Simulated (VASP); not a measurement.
# KZnF3 in VASP: notebook

KZnF3 is run at these levels: PBE+D3(BJ); tasks: single point, molecular dynamics.

All numbers are computed with VASP 6.6.1; they aren't measurements. Logs are shortened: lines on timing, memory, paths and dates and some standing lists are left out, and cuts for length are marked.

## Step 1: The cell of the first run

The typed cell holds 10 atoms: a = 8.100 Å, b = 4.050 Å, c = 4.050 Å, α = 90.00°, β = 90.00°, γ = 90.00°.

## Step 2: Single point, PBE+D3(BJ)

INCAR reads:

```
SYSTEM = KZnF3
PREC     = Accurate       ! precision mode
ENCUT    = 520            ! plane-wave cutoff, eV
EDIFF    = 1E-6           ! SCF threshold, eV
ISMEAR   = -1             ! smearing method
SIGMA    = 0.1            ! smearing width, eV
LREAL    = .False.        ! projectors in reciprocal space
LASPH    = .True.         ! aspherical terms in the spheres
NELM     = 120            ! most SCF steps
ALGO     = Normal         ! electronic algorithm
ISIF     = 2              ! what is computed and relaxed
LWAVE    = .False.        ! write WAVECAR
LCHARG   = .False.        ! write CHGCAR
GGA      = PE             ! functional
IVDW     = 12             ! dispersion correction
NBANDS   = 53             ! bands
GGA_COMPAT= .False.
```

KPOINTS reads:

```
Automatic mesh
0
Gamma
  1 2 2
  0 0 0
```

POSCAR reads:

```
KZnF3
1.0
    8.1000000000      0.0000000000      0.0000000000
    0.0000000000      4.0500000000      0.0000000000
    0.0000000000      0.0000000000      4.0500000000
K Zn F
2 2 6
Direct
    0.0020645679      0.0018175309     -0.0050088889
    0.5061743210      0.0006733333     -0.0190558025
    0.2479985185      0.4961074074      0.5047451852
    0.7496701235      0.4847190123      0.5107407407
    0.2516727160      0.5103069136     -0.0127965432
    0.0065825926      0.4957748148      0.4999955556
    0.2530244444      0.0111071605      0.5177325926
    0.7472511111      0.5300254321     -0.0029049383
    0.4931135802      0.5020441975      0.5022249383
    0.7394229630      0.0115990123      0.4919812346
```

Potentials or basis: VASP PAW PBE potentials, release 64 (K_sv, Zn, F).

Run with:

```sh
> cat potpaw_PBE.64/K_sv/POTCAR potpaw_PBE.64/Zn/POTCAR potpaw_PBE.64/F/POTCAR > POTCAR
> mpirun -np 1 vasp_std > vasp.out
```

OUTCAR:

```text
SYSTEM = KZnF3
   PREC = Accurate
   ENCUT = 520
   EDIFF = 1E-6
   ISMEAR = -1
   LREAL = .False.
   LASPH = .True.
   NELM = 120
   ISIF = 2
   GGA = PE
   IVDW = 12
 IVDW          = 12

 ion  position               nearest neighbor table
   1  0.002  0.002  0.995-   7 2.81   8 2.81   6 2.83   5 2.84
   2  0.506  0.001  0.981-   8 2.73  10 2.74   7 2.78   9 2.80  10 2.80   9 2.81   4 3.37
   3  0.248  0.496  0.505-   5 1.96   6 1.96   7 1.97   9 1.99   7 2.09   5 2.10
   4  0.750  0.485  0.511-  10 1.92   8 1.98   9 2.08   6 2.08   8 2.09  10 2.14   2 3.37
   5  0.252  0.510  0.987-   3 1.96   3 2.10   1 2.84
   6  0.007  0.496  0.500-   3 1.96   4 2.08   1 2.83
   7  0.253  0.011  0.518-   3 1.97   3 2.09   2 2.78   1 2.81
   8  0.747  0.530  0.997-   4 1.98   4 2.09   2 2.73   1 2.81
   9  0.493  0.502  0.502-   3 1.99   4 2.08   2 2.80   2 2.81
  10  0.739  0.012  0.492-   4 1.92   4 2.14   2 2.74   2 2.80

  LATTYP: Found a simple tetragonal cell.
 ALAT       =     4.0500000000
 C/A-ratio  =     2.0000000000

  Lattice vectors:

 A1 = (   0.0000000000,   4.0500000000,   0.0000000000)
 A2 = (   0.0000000000,   0.0000000000,   4.0500000000)
 A3 = (   8.1000000000,   0.0000000000,   0.0000000000)

Analysis of symmetry for initial positions (statically):
=====================================================================
 Subroutine PRICEL returns:
 Original cell was already a primitive cell.

 Routine SETGRP: Setting up the symmetry group for a
 simple tetragonal supercell.

 Subroutine GETGRP returns: Found  1 space group operations
 (whereof  1 operations were pure point group operations)
 out of a pool of 16 trial point group operations.

The static configuration has the point symmetry C_1 .

Analysis of symmetry for dynamics (positions and initial velocities):
=====================================================================
 Subroutine PRICEL returns:
 Original cell was already a primitive cell.

 Routine SETGRP: Setting up the symmetry group for a
 simple tetragonal supercell.

 Subroutine GETGRP returns: Found  1 space group operations
 (whereof  1 operations were pure point group operations)
 out of a pool of 16 trial point group operations.

The dynamic configuration has the point symmetry C_1 .

 Subroutine INISYM returns: Found  1 space group operations
 (whereof  1 operations are pure point group operations),
 and found     1 'primitive' translations

----------------------------------------------------------------------------------------

                                     Primitive cell

  volume of cell :     132.8602

  direct lattice vectors                    reciprocal lattice vectors
     8.100000000  0.000000000  0.000000000     0.123456790  0.000000000  0.000000000
     0.000000000  4.050000000  0.000000000     0.000000000  0.246913580  0.000000000
     0.000000000  0.000000000  4.050000000     0.000000000  0.000000000  0.246913580

  length of vectors
     8.100000000  4.050000000  4.050000000     0.123456790  0.246913580  0.246913580

  position of ions in fractional coordinates (direct lattice)
     0.002064568  0.001817531  0.994991111
     0.506174321  0.000673333  0.980944198
     0.247998518  0.496107407  0.504745185
     0.749670124  0.484719012  0.510740741
     0.251672716  0.510306914  0.987203457
     0.006582593  0.495774815  0.499995556
     0.253024444  0.011107161  0.517732593
     0.747251111  0.530025432  0.997095062
     0.493113580  0.502044197  0.502224938
     0.739422963  0.011599012  0.491981235

  ion indices of the primitive-cell ions
   primitive index   ion index
                 1           1
                 2           2
                 3           3
                 4           4
                 5           5
                 6           6
                 7           7
                 8           8
                 9           9
                10          10

----------------------------------------------------------------------------------------

 KPOINTS: Automatic mesh

Automatic generation of k-mesh.
 Grid dimensions read from file:
 generate k-points for:    1    2    2

 Generating k-lattice:

  Cartesian coordinates                     Fractional coordinates (reciprocal lattice)
     0.123456790  0.000000000  0.000000000     1.000000000  0.000000000  0.000000000
     0.000000000  0.123456790  0.000000000     0.000000000  0.500000000  0.000000000
     0.000000000  0.000000000  0.123456790     0.000000000  0.000000000  0.500000000

  Length of vectors
     0.123456790  0.123456790  0.123456790

  Shift w.r.t. Gamma in fractional coordinates (k-lattice)
     0.000000000  0.000000000  0.000000000

 Subroutine IBZKPT returns following result:
 ===========================================

 Found      4 irreducible k-points:

 Following reciprocal coordinates:
            Coordinates               Weight
  0.000000  0.000000  0.000000      1.000000
  0.000000  0.500000  0.000000      1.000000
  0.000000  0.000000  0.500000      1.000000
  0.000000  0.500000  0.500000      1.000000
   k-points           NKPTS =      4   k-points in BZ     NKDIM =      4   number of bands    NBANDS=     53
   number of dos      NEDOS =    301   number of ions     NIONS =     10
   total plane-waves  NPLWV =  54000
   dimension x,y,z NGX =    60 NGY =   30 NGZ =   30
   dimension x,y,z NGXF=   120 NGYF=   60 NGZF=   60
   ions per type =               2   2   6
   NGX,Y,Z   is equivalent  to a cutoff of  12.31, 12.31, 12.31 a.u.
   NGXF,Y,Z  is equivalent  to a cutoff of  24.63, 24.63, 24.63 a.u.
 SYSTEM =  KZnF3
   PREC   = accura    normal or accurate (medium, high low for compatibility)
   ISTART =      0    job   : 0-new  1-cont  2-samecut
   ICHARG =      2    charge: 1-file 2-atom 10-const
   ISPIN  =      1    spin polarized calculation?
   LNONCOLLINEAR =      F non collinear calculations
   LSORBIT =      F    spin-orbit coupling
   LASPH  =      T    aspherical Exc in radial PAW
   ENCUT  =  520.0 eV  38.22 Ry    6.18 a.u.  15.06  7.53  7.53*2*pi/ulx,y,z
   NELM   =    120;   NELMIN=  2; NELMDL= -5     # of ELM steps
   EDIFF  = 0.1E-05   stopping-criterion for ELM
   LREAL  =      F    real-space projection
   EDIFFG = 0.1E-04   stopping-criterion for IOM
   NSW    =      0    number of steps for IOM
   IBRION =     -1    ionic relax: 0-MD 1-quasi-New 2-CG
   NFREE  =      0    steps in history (QN), initial steepest desc. (CG)
   ISIF   =      2    stress and relaxation
   ISYM   =      2    0-nonsym 1-usesym 2-fastsym
   POTIM  = 0.5000    time-step for ionic-motion
   TEBEG  =    0.0;   TEEND  =   0.0 temperature during run
   PSTRESS=    0.0 pullay stress
   NELECT =      84.0000    total number of electrons
   NUPDOWN=      -1.0000    fix difference up-down
   EMIN   =  10.00;   EMAX   =-10.00  energy-range for DOS
   EFERMI =   0.00;   METHOD = LEGACY
   ISMEAR =    -1;   SIGMA  =   0.10  broadening in eV -4-tet -1-fermi 0-gaus
   EFERMI_NEDOS =   21; number of points for ismear=-14 and -15
   IALGO  =     38    algorithm
   IMIX   =      4    mixing-type and parameters
     AMIX     =   0.40;   BMIX     =  1.00
     AMIX_MAG =   1.60;   BMIX_MAG =  1.00
  volume/ion in A,a.u.               =      13.29        89.66
  Fermi-wavevector in a.u.,A,eV,Ry     =   1.405086  2.655228 26.861528  1.974267
  Thomas-Fermi vector in A             =   2.527583
   LORBIT       =      0    0 simple, 1 ext, 2 COOP (PROOUT), +10 PAW based schemes
   GGA     = PE    functional components
   LHFCALC =     F    Hartree Fock is set to
   AEXX    =    0.0000 exact exchange contribution
   IVDW    =    12    specifies the selected vdW correction
   LEPSILON=     F    determine dielectric tensor
   LRPA    =     F    only Hartree local field effects (RPA)
 non-spin polarized calculation
  energy-cutoff  :      520.00
  volume of cell :      132.86
 maximum number of plane-waves:      3591
   NGX = 31   NGY = 15   NGZ = 15

 number of electron      84.0000003 magnetization

 Free energy of the ion-electron system (eV)
  ---------------------------------------------------
  ext. energy  EPLUGINS =         0.00000000
  ---------------------------------------------------
  free energy    TOTEN  =       -40.32495448 eV

  energy without entropy =      -40.32495441  energy(sigma->0) =      -40.32495444

 E-fermi :   1.2686     XC(G=0):  -9.8722

 val. band max:       -0.4710362787   @ k =   0.0000   0.5000   0.5000
 cond. band min:       2.9751655348   @ k =   0.0000   0.0000   0.0000
 fundamental gap:      3.4462018135
 Fermi energy:         1.2685786494

 k-point     1 :       0.0000    0.0000    0.0000
  band No.  band energies     occupation
      1     -28.0169      2.00000
      2     -27.6633      2.00000
      3     -22.5087      2.00000
      4     -22.1968      2.00000
      5     -21.9881      2.00000
      6     -21.9118      2.00000
[... 45 lines left out ...]
     52      10.2212      0.00000
     53      10.4799      0.00000

 k-point     2 :       0.0000    0.5000    0.0000
  band No.  band energies     occupation
      1     -27.9982      2.00000
      2     -27.6437      2.00000
      3     -22.3082      2.00000
      4     -22.1888      2.00000
      5     -22.0780      2.00000
      6     -21.8075      2.00000
[... 45 lines left out ...]
     52      10.4235      0.00000
     53      10.6992      0.00000

 k-point     3 :       0.0000    0.0000    0.5000
  band No.  band energies     occupation
      1     -27.9985      2.00000
      2     -27.6432      2.00000
      3     -22.3468      2.00000
      4     -22.1207      2.00000
      5     -22.1132      2.00000
      6     -21.8174      2.00000
[... 45 lines left out ...]
     52      10.4980      0.00000
     53      10.7487      0.00000

 k-point     4 :       0.0000    0.5000    0.5000
  band No.  band energies     occupation
      1     -27.9853      2.00000
      2     -27.6291      2.00000
      3     -22.1890      2.00000
      4     -22.1292      2.00000
      5     -22.1138      2.00000
      6     -21.7113      2.00000
[... 45 lines left out ...]
     52      10.6758      0.00000
     53      10.8844      0.00000

------------------------ aborting loop because EDIFF is reached ----------------------------------------

 Edisp (eV)   -1.56925

 E8    (eV) :    -0.6456

  FORCE on cell =-STRESS in cart. coord.  units (eV):
  Direction    XX          YY          ZZ          XY          YZ          ZX
  --------------------------------------------------------------------------------------
  -------------------------------------------------------------------------------------
  Total       3.07135     3.61914     3.02154    -0.00675     0.15305    -0.02833
  in kB      37.03774    43.64362    36.43704    -0.08144     1.84559    -0.34165
  external pressure =       39.04 kB  Pullay stress =        0.00 kB

 VOLUME and BASIS-vectors are now :
 -----------------------------------------------------------------------------
  energy-cutoff  :      520.00
  volume of cell :      132.86
      direct lattice vectors                 reciprocal lattice vectors
     8.100000000  0.000000000  0.000000000     0.123456790  0.000000000  0.000000000
     0.000000000  4.050000000  0.000000000     0.000000000  0.246913580  0.000000000
     0.000000000  0.000000000  4.050000000     0.000000000  0.000000000  0.246913580

 POSITION                                       TOTAL-FORCE (eV/Angst)
 -----------------------------------------------------------------------------------
      0.01672      0.00736      4.02971         0.119953     -0.028282      0.074567
      4.10001      0.00273      3.97282        -0.308143      0.005659      0.192180
      2.00879      2.00923      2.04422         0.446570      0.490125     -0.644213
      6.07233      1.96311      2.06850        -0.157045      0.942987     -0.480676
      2.03855      2.06674      3.99817        -0.107665      0.034072      0.953708
      0.05332      2.00789      2.02498        -1.028278      0.081459     -0.087657
      2.04950      0.04498      2.09682        -0.135718     -0.613081     -0.243045
      6.05273      2.14660      4.03823         0.177305     -0.144511      0.366794
      3.99422      2.03328      2.03401         0.732930      0.052301     -0.122027
      5.98933      0.04698      1.99252         0.260091     -0.820730     -0.009631
 -----------------------------------------------------------------------------------
    total drift:                                0.001229     -0.001751      0.000431

  FREE ENERGIE OF THE ION-ELECTRON SYSTEM (eV)
  ---------------------------------------------------
  free  energy   TOTEN  =       -41.8942040711 eV

  energy  without entropy=      -41.8942039993  energy(sigma->0) =      -41.89420404
```

Run time: 39 s. Hardware: 1 thread of Intel Xeon Platinum 8375C at 2.90GHz (Ice Lake), shared host; peak memory 0.24 GiB.

What came out:

| Property | Result |
| --- | --- |
| Free energy | -41.8942 eV |
| Pressure | 3.9 GPa |
| Largest force | 1.070 eV/Å |
| Band gap on the k mesh | 3.45 eV |
| Dispersion energy per atom | -0.157 eV |

Forces on the atoms (eV/Å):
```
K    0.120 -0.028  0.075
K   -0.308  0.006  0.192
Zn   0.447  0.490 -0.644
Zn  -0.157  0.943 -0.481
F   -0.108  0.034  0.954
F   -1.028  0.081 -0.088
F   -0.136 -0.613 -0.243
F    0.177 -0.145  0.367
F    0.733  0.052 -0.122
F    0.260 -0.821 -0.010
```

Stress tensor (GPa, compression positive):
```
 3.70 -0.01 -0.03
-0.01  4.36  0.18
-0.03  0.18  3.64
```

Levels at points of the mesh, in eV from the valence-band top:
| k point | band 39 | band 40 | band 41 | band 42 | band 43 | band 44 | band 45 | band 46 |
| --- | --- | --- | --- | --- | --- | --- | --- | --- |
| (0.00, 0.00, 0.00) | -1.95 | -1.88 | -1.86 | -1.69 | 3.45 | 6.33 | 7.93 | 8.36 |
| (0.00, 0.50, 0.00) | -1.85 | -1.76 | -1.67 | -0.20 | 6.11 | 7.79 | 7.96 | 9.30 |
| (0.00, 0.00, 0.50) | -1.89 | -1.75 | -1.67 | -0.21 | 6.14 | 7.76 | 8.01 | 9.33 |
| (0.00, 0.50, 0.50) | -1.52 | -0.63 | -0.21 | 0.00 | 7.48 | 8.09 | 8.12 | 8.25 |

Caveat: the k points lie up to 0.78 Å⁻¹ apart; three body term missing; an odd mesh through Γ misses points on the zone boundary, where band edges can lie; forces of over 1 eV/Å act on the atoms, so gaps and moduli don't describe the material at rest.

## Step 3: Molecular dynamics, PBE+D3(BJ)

INCAR reads:

```
ALGO = Normal
EDIFF = 1E-5
ENCUT = 440
GGA = PE
GGA_COMPAT = F
IBRION = 0
ISIF = 2
ISMEAR = -1
ISYM = 0
IVDW = 12
LASPH = T
LCHARG = F
LREAL = F
LWAVE = F
MAXMIX = 40
MDALGO = 2
NBANDS = 53
NELM = 120
NELMIN = 4
NSW = 12
POTIM = 2.0
PREC = Normal
RANDOM_SEED = 772 0 0
SIGMA = 0.1
SMASS = 0
TEBEG = 1200.0
TEEND = 1200.0
```

KPOINTS reads:

```
k-points
0
Gamma
  1 2 2
```

POSCAR reads:

```
KZnF3
1.0
    8.1000000000      0.0000000000      0.0000000000
    0.0000000000      4.0500000000      0.0000000000
    0.0000000000      0.0000000000      4.0500000000
K Zn F
2 2 6
Direct
    0.0000000000      0.0000000000      0.0000000000
    0.5000000000      0.0000000000      0.0000000000
    0.2500000000      0.5000000000      0.5000000000
    0.7500000000      0.5000000000      0.5000000000
    0.2500000000      0.5000000000      0.0000000000
    0.0000000000      0.5000000000      0.5000000000
    0.2500000000      0.0000000000      0.5000000000
    0.7500000000      0.5000000000      0.0000000000
    0.5000000000      0.5000000000      0.5000000000
    0.7500000000      0.0000000000      0.5000000000
```

Potentials or basis: VASP PAW PBE potentials, release 64 (K_sv, Zn, F).

Run with:

```sh
> cat potpaw_PBE.64/K_sv/POTCAR potpaw_PBE.64/Zn/POTCAR potpaw_PBE.64/F/POTCAR > POTCAR
> mpirun -np 1 vasp_std > vasp.out
```

Run time: 1.8 min. Hardware: 1 thread of Intel Xeon Platinum 8375C at 2.90GHz (Ice Lake), shared host; peak memory 0.21 GiB.

The run converged. Its results:

| Item | Value |
| --- | --- |
| Dispersion energy per atom | -0.157 eV |

The path:
```csv
step,potential energy change (eV),largest force (eV/Å),pressure (GPa),volume (Å³),temperature (K)
1,0.0000,0.0001,0.15,132.86,1200
2,0.0139,0.3890,0.34,132.86,1188
3,0.0539,0.7770,0.07,132.86,1154
4,0.1170,1.1526,0.63,132.86,1101
5,0.1984,1.5115,0.76,132.86,1035
6,0.2917,1.8331,1.31,132.86,962
7,0.3896,2.1122,1.40,132.86,889
8,0.4846,2.3298,1.52,132.86,823
9,0.5704,2.4590,1.75,132.86,769
10,0.6423,2.4928,1.89,132.86,733
11,0.6986,2.4325,1.86,132.86,716
12,0.7402,2.2812,1.77,132.86,719
```

Caveat: the k points lie up to 0.78 Å⁻¹ apart; the cutoff is under 1.25 times the usual one of these potentials, so pressure, stress and relaxed cells hold a basis-set (Pulay) error; three body term missing.
